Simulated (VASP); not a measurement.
# Zn2BF (P4/mmm) in VASP: relaxation of cell and atoms with PBE

Aim: the relaxation of cell and atoms of Zn2BF with PBE.

Program: VASP 6.6.1. These are calculated values, not measurements. Logs are shortened: lines on timing, memory, paths and dates and some standing lists are left out, and cuts for length are marked.

## Step 1: The cell of the first run

Symmetry: P4/mmm, No. 123, tetragonal system. Conventional cell: a = 3.650 Å, b = 3.650 Å, c = 3.650 Å, α = 90.00°, β = 90.00°, γ = 90.00°. Zn (site symmetry mmm) has 4 Zn at 2.58 Å and 4 B at 2.58 Å and 4 F at 2.58 Å within 3.4 Å. B (site symmetry 4/mmm) has 8 Zn at 2.58 Å and 4 F at 2.58 Å within 3.4 Å. Within 3.4 Å of F (site symmetry 4/mmm) lie 8 Zn at 2.58 Å and 4 B at 2.58 Å.

## Step 2: Relaxation of cell and atoms, PBE

Input file INCAR:

```
SYSTEM = Zn2BF
ALGO = Normal ; EDIFF = 1E-7
EDIFFG = -0.08 ; ENCUT = 600
GGA = PE ; GGA_COMPAT = .False.
IBRION = 2 ; ISIF = 3
ISMEAR = 0 ; LASPH = .True.
LCHARG = .False. ; LREAL = .False.
LWAVE = .False. ; NELM = 120
NELMIN = 4 ; NSW = 36
PREC = Accurate ; SIGMA = 0.15
```

Input file KPOINTS:

```
k-points
0
Gamma
  4 4 4
  0 0 0
```

Input file POSCAR:

```
Zn2BF
1.0
    3.6497890400      0.0000000000      0.0000000000
    0.0000000000      3.6497890400      0.0000000000
    0.0000000000      0.0000000000      3.6497890400
Zn B F
2 1 1
Direct
    0.0000000000      0.5000000000      0.5000000000
    0.5000000000      0.0000000000      0.5000000000
    0.5000000000      0.5000000000      0.0000000000
    0.0000000000      0.0000000000      0.0000000000
```

Potentials or basis: VASP PAW PBE potentials, release 64 (Zn, B, F).

Launch:

```
$ cat potpaw_PBE.64/Zn/POTCAR potpaw_PBE.64/B/POTCAR potpaw_PBE.64/F/POTCAR > POTCAR
$ mpirun -np 1 vasp_std > vasp.out
```

OUTCAR:

```text
SYSTEM = Zn2BF
   EDIFF = 1E-7
   EDIFFG = -0.08
   ENCUT = 600
   GGA = PE
   IBRION = 2
   ISIF = 3
   ISMEAR = 0
   LASPH = .True.
   LREAL = .False.
   NELM = 120
   NELMIN = 4
   NSW = 36
   PREC = Accurate

 ion  position               nearest neighbor table
   1  0.000  0.500  0.500-   2 2.58   3 2.58   3 2.58   2 2.58   2 2.58   3 2.58   3 2.58   2 2.58

   2  0.500  0.000  0.500-   1 2.58   3 2.58   3 2.58   1 2.58   3 2.58   3 2.58   1 2.58   1 2.58

   3  0.500  0.500  0.000-   1 2.58   2 2.58   1 2.58   2 2.58   2 2.58   2 2.58   1 2.58   1 2.58

   4  0.000  0.000  0.000-

  LATTYP: Found a simple cubic cell.
 ALAT       =     3.6497890400

  Lattice vectors:

 A1 = (   3.6497890400,   0.0000000000,   0.0000000000)
 A2 = (   0.0000000000,   3.6497890400,   0.0000000000)
 A3 = (   0.0000000000,   0.0000000000,   3.6497890400)

Analysis of symmetry for initial positions (statically):
=====================================================================
 Subroutine PRICEL returns:
 Original cell was already a primitive cell.

 Routine SETGRP: Setting up the symmetry group for a
 simple cubic supercell.

 Subroutine GETGRP returns: Found 16 space group operations
 (whereof 16 operations were pure point group operations)
 out of a pool of 48 trial point group operations.

The static configuration has the point symmetry D_4h.

Analysis of symmetry for dynamics (positions and initial velocities):
=====================================================================
 Subroutine PRICEL returns:
 Original cell was already a primitive cell.

 Routine SETGRP: Setting up the symmetry group for a
 simple cubic supercell.

 Subroutine GETGRP returns: Found 16 space group operations
 (whereof 16 operations were pure point group operations)
 out of a pool of 48 trial point group operations.

The dynamic configuration has the point symmetry D_4h.

 Subroutine INISYM returns: Found 16 space group operations
 (whereof 16 operations are pure point group operations),
 and found     1 'primitive' translations

----------------------------------------------------------------------------------------

                                     Primitive cell

  volume of cell :      48.6187

  direct lattice vectors                    reciprocal lattice vectors
     3.649789040  0.000000000  0.000000000     0.273988439  0.000000000  0.000000000
     0.000000000  3.649789040  0.000000000     0.000000000  0.273988439  0.000000000
     0.000000000  0.000000000  3.649789040     0.000000000  0.000000000  0.273988439

  length of vectors
     3.649789040  3.649789040  3.649789040     0.273988439  0.273988439  0.273988439

  position of ions in fractional coordinates (direct lattice)
     0.000000000  0.500000000  0.500000000
     0.500000000  0.000000000  0.500000000
     0.500000000  0.500000000  0.000000000
     0.000000000  0.000000000  0.000000000

  ion indices of the primitive-cell ions
   primitive index   ion index
                 1           1
                 2           2
                 3           3
                 4           4

----------------------------------------------------------------------------------------

 KPOINTS: k-points

Automatic generation of k-mesh.
 Grid dimensions read from file:
 generate k-points for:    4    4    4

 Generating k-lattice:

  Cartesian coordinates                     Fractional coordinates (reciprocal lattice)
     0.068497110  0.000000000  0.000000000     0.250000000  0.000000000  0.000000000
     0.000000000  0.068497110  0.000000000     0.000000000  0.250000000  0.000000000
     0.000000000  0.000000000  0.068497110     0.000000000  0.000000000  0.250000000

  Length of vectors
     0.068497110  0.068497110  0.068497110

  Shift w.r.t. Gamma in fractional coordinates (k-lattice)
     0.000000000  0.000000000  0.000000000

 Subroutine IBZKPT returns following result:
 ===========================================

 Found     18 irreducible k-points:

 Following reciprocal coordinates:
            Coordinates               Weight
  0.000000  0.000000  0.000000      1.000000
  0.250000  0.000000  0.000000      4.000000
  0.000000  0.000000  0.250000      2.000000
  0.500000  0.000000  0.000000      2.000000
  0.000000  0.000000  0.500000      1.000000
  0.250000  0.250000  0.000000      4.000000
[... 10 lines left out ...]
  0.250000  0.500000  0.500000      4.000000
  0.500000  0.500000  0.500000      1.000000
   k-points           NKPTS =     18   k-points in BZ     NKDIM =     18   number of bands    NBANDS=     21
   number of dos      NEDOS =    301   number of ions     NIONS =      4
   total plane-waves  NPLWV =  27000
   dimension x,y,z NGX =    30 NGY =   30 NGZ =   30
   dimension x,y,z NGXF=    60 NGYF=   60 NGZF=   60
   ions per type =               2   1   1
   NGX,Y,Z   is equivalent  to a cutoff of  13.66, 13.66, 13.66 a.u.
   NGXF,Y,Z  is equivalent  to a cutoff of  27.33, 27.33, 27.33 a.u.
 SYSTEM =  Zn2BF
   PREC   = accura    normal or accurate (medium, high low for compatibility)
   ISTART =      0    job   : 0-new  1-cont  2-samecut
   ICHARG =      2    charge: 1-file 2-atom 10-const
   ISPIN  =      1    spin polarized calculation?
   LNONCOLLINEAR =      F non collinear calculations
   LSORBIT =      F    spin-orbit coupling
   LASPH  =      T    aspherical Exc in radial PAW
   ENCUT  =  600.0 eV  44.10 Ry    6.64 a.u.   7.29  7.29  7.29*2*pi/ulx,y,z
   NELM   =    120;   NELMIN=  4; NELMDL= -5     # of ELM steps
   EDIFF  = 0.1E-06   stopping-criterion for ELM
   LREAL  =      F    real-space projection
   EDIFFG = -.8E-01   stopping-criterion for IOM
   NSW    =     36    number of steps for IOM
   IBRION =      2    ionic relax: 0-MD 1-quasi-New 2-CG
   NFREE  =      1    steps in history (QN), initial steepest desc. (CG)
   ISIF   =      3    stress and relaxation
   ISYM   =      2    0-nonsym 1-usesym 2-fastsym
   POTIM  = 0.5000    time-step for ionic-motion
   TEBEG  =    0.0;   TEEND  =   0.0 temperature during run
   PSTRESS=    0.0 pullay stress
   NELECT =      34.0000    total number of electrons
   NUPDOWN=      -1.0000    fix difference up-down
   EMIN   =  10.00;   EMAX   =-10.00  energy-range for DOS
   EFERMI =   0.00;   METHOD = LEGACY
   ISMEAR =     0;   SIGMA  =   0.15  broadening in eV -4-tet -1-fermi 0-gaus
   EFERMI_NEDOS =   21; number of points for ismear=-14 and -15
   IALGO  =     38    algorithm
   IMIX   =      4    mixing-type and parameters
     AMIX     =   0.40;   BMIX     =  1.00
     AMIX_MAG =   1.60;   BMIX_MAG =  1.00
  volume/ion in A,a.u.               =      12.15        82.02
  Fermi-wavevector in a.u.,A,eV,Ry     =   1.453115  2.745990 28.729297  2.111544
  Thomas-Fermi vector in A             =   2.570419
   LORBIT       =      0    0 simple, 1 ext, 2 COOP (PROOUT), +10 PAW based schemes
   GGA     = PE    functional components
   LHFCALC =     F    Hartree Fock is set to
   AEXX    =    0.0000 exact exchange contribution
   IVDW    =     0    specifies the selected vdW correction
   LEPSILON=     F    determine dielectric tensor
   LRPA    =     F    only Hartree local field effects (RPA)
 conjugate gradient relaxation of ions
 non-spin polarized calculation
 Gauss-broadening in eV      SIGMA  =   0.15
  energy-cutoff  :      600.00
  volume of cell :       48.62
 maximum number of plane-waves:      1647
 NGX is ok and might be reduce to    30

--------------------------------------- Ionic step        1  -------------------------------------------

 number of electron      33.9999968 magnetization

 Free energy of the ion-electron system (eV)
  ---------------------------------------------------
  ext. energy  EPLUGINS =         0.00000000
  ---------------------------------------------------
  free energy    TOTEN  =        -9.19511785 eV

  energy without entropy =       -9.18870971  energy(sigma->0) =       -9.19191378

------------------------ aborting loop because EDIFF is reached ----------------------------------------

  FORCE on cell =-STRESS in cart. coord.  units (eV):
  Direction    XX          YY          ZZ          XY          YZ          ZX
  --------------------------------------------------------------------------------------
  -------------------------------------------------------------------------------------
  Total        3.8542315      3.8542315     -3.7865270      0.0000000      0.0000000      0.0000000
  in kB      127.0120980    127.0120980   -124.7809673      0.0000000      0.0000000      0.0000000
  external PRESSURE =      43.0810762 kB  Pullay stress =       0.0000000 kB
[... 95 lines left out ...]
  FREE ENERGIE OF THE ION-ELECTRON SYSTEM (eV)
  ---------------------------------------------------
  free  energy   TOTEN  =        -9.8396866862 eV

  energy  without entropy=       -9.8176827676  energy(sigma->0) =       -9.82868473

 E-fermi :   6.5885     XC(G=0): -13.2106

 val. band max:        6.5422520146   @ k =   0.0000   0.0000   0.0000
 cond. band min:       6.6068634862   @ k =   0.5000   0.5000   0.0000
 fundamental gap:      0.0646114715
 Fermi energy:         6.5884902628

 k-point     1 :       0.0000    0.0000    0.0000
  band No.  band energies     occupation
      1     -19.4503      2.00000
      2      -7.1058      2.00000
      3      -5.3395      2.00000
      4      -5.0842      2.00000
      5      -2.7423      2.00000
      6      -2.4169      2.00000
[... 406 lines left out ...]
      5      -3.5650      2.00000
      6      -2.5762      2.00000
[... 13 lines left out ...]
     20      11.8884      0.00000
     21      16.4779      0.00000

[... ionic steps 4 to 14 ...]

--------------------------------------- Ionic step       15  -------------------------------------------

 number of electron      34.0000011 magnetization

------------------------ aborting loop because EDIFF is reached ----------------------------------------

  FORCE on cell =-STRESS in cart. coord.  units (eV):
  Direction    XX          YY          ZZ          XY          YZ          ZX
  --------------------------------------------------------------------------------------
  -------------------------------------------------------------------------------------
  Total        1.4809903      1.4809903      1.6166272      0.0000000     -0.0000000      0.0000000
  in kB       55.9604165     55.9604165     61.0855641      0.0000000     -0.0000000      0.0000000
  external PRESSURE =      57.6687991 kB  Pullay stress =       0.0000000 kB
[... 61 lines left out ...]
  energy  without entropy=      -11.2635755372  energy(sigma->0) =      -11.26589548

--------------------------------------- Ionic step       17  -------------------------------------------

 number of electron      34.0000052 magnetization

 Free energy of the ion-electron system (eV)
  ---------------------------------------------------
  ext. energy  EPLUGINS =         0.00000000
  ---------------------------------------------------
  free energy    TOTEN  =       -11.28133250 eV

  energy without entropy =      -11.27652982  energy(sigma->0) =      -11.27893116

 E-fermi :   3.9046     XC(G=0): -11.7639

 val. band max:        3.6031812663   @ k =   0.2500   0.0000   0.0000
 cond. band min:       3.9825082851   @ k =   0.2500   0.0000   0.5000
 fundamental gap:      0.3793270188
 Fermi energy:         3.9046310723

 k-point     1 :       0.0000    0.0000    0.0000
  band No.  band energies     occupation
      1     -20.0650      2.00000
      2      -7.1537      2.00000
      3      -4.5317      2.00000
      4      -4.5058      2.00000
      5      -3.8914      2.00000
      6      -3.3207      2.00000
[... 452 lines left out ...]
  FREE ENERGIE OF THE ION-ELECTRON SYSTEM (eV)
  ---------------------------------------------------
  free  energy   TOTEN  =       -11.2813324953 eV

  energy  without entropy=      -11.2765298226  energy(sigma->0) =      -11.27893116

 reached required accuracy - stopping structural energy minimisation
```

Wall time 4.3 min (1 thread of Intel Xeon 8481C, shared host); peak memory 0.19 GiB.

What came out:

* Free energy: -11.2813 eV
* Relaxed volume: 11.07 Å³/atom
* Relaxed cell: a = 4.280 Å, b = 4.280 Å, c = 2.416 Å, α = 90.00°, β = 90.00°, γ = 90.00°
* Space group after relaxing (to 0.1 Å): P4/mmm (No. 123)
* Pressure after relaxing: 0.0 GPa
* Band gap on the k mesh: zero (bands 17 and 18 overlap by 4.10 eV)

Stress tensor (GPa, compression positive):
```
-0.10  0.00  0.00
 0.00 -0.10  0.00
 0.00  0.00  0.30
```

Final structure:
```
Zn B F
1.0
     4.28013    0.00000    0.00000
     0.00000    4.28013    0.00000
     0.00000    0.00000    2.41638
Zn B F
2 1 1
Direct
  0.00000 0.50000 0.50000
  0.50000 0.00000 0.50000
  0.50000 0.50000 0.00000
  0.00000 0.00000 0.00000
```

Levels at points of the mesh, in eV from the Fermi level:
| k point | band 15 | band 16 | band 17 | band 18 | band 19 | band 20 |
| --- | --- | --- | --- | --- | --- | --- |
| (0.00, 0.00, 0.00) | -3.21 | -2.34 | -2.34 | -1.79 | 0.98 | 7.08 |
| (0.50, 0.00, 0.00) | -4.64 | -3.14 | -2.73 | 0.98 | 5.54 | 5.99 |
| (0.00, 0.00, 0.50) | -4.26 | -3.06 | 2.31 | 2.48 | 2.48 | 4.11 |
| (0.50, 0.50, 0.00) | -3.07 | -2.44 | -2.44 | 1.16 | 6.66 | 6.66 |
| (0.00, 0.50, 0.50) | -3.94 | -2.65 | -1.66 | 2.25 | 2.32 | 4.97 |
| (0.50, 0.50, 0.50) | -4.24 | -2.00 | -0.39 | -0.39 | 1.68 | 1.68 |

Caveat: the k points lie up to 0.65 Å⁻¹ apart in the final cell, too coarse for converged energies and pressures of a metal; a cell axis changed by over 15 % at a fixed basis, so the end point is rough.

The gap in the log of VASP goes by the Fermi energy; the results here count the filled bands.